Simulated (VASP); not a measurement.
Ba3InBP2, 7 atoms in the cell. The typed cell holds 7 atoms: a = 6.413 Å, b = 6.424 Å, c = 6.407 Å, α = 82.09°, β = 82.21°, γ = 81.88°. 

| Item | Value |
| --- | --- |
| Program | VASP 6.6.1 |
| Task | single point |
| Functional | PBE |
| Potentials or basis | VASP PAW PBE potentials, release 64 (Ba_sv, In_d, B, P) |
| Cutoff | 520 eV |
| k mesh | 6 × 6 × 6 |
| Occupations | gaussian, width 0.2 eV |
| Spin | no spin polarisation |
| Dipole correction | no |
| Further INCAR settings | ALGO = Normal; EDIFF = 1e-07; NBANDS = 37 |

Potentials or basis: VASP PAW PBE potentials, release 64 (Ba_sv, In_d, B, P).

Launch:

```bash
$ cat potpaw_PBE.64/Ba_sv/POTCAR potpaw_PBE.64/In_d/POTCAR potpaw_PBE.64/B/POTCAR potpaw_PBE.64/P/POTCAR > POTCAR
$ mpirun -np 1 vasp_std > vasp.out
```

Hardware: 1 thread of AMD EPYC (Zen 3), on a shared host.

Problem. How long does it take, and how much memory?

Solution. Run time: 25 min on 1 thread of AMD EPYC (Zen 3), with other jobs on the host, peak memory 1 GiB. Counts: scf iterations 16, k points 112.
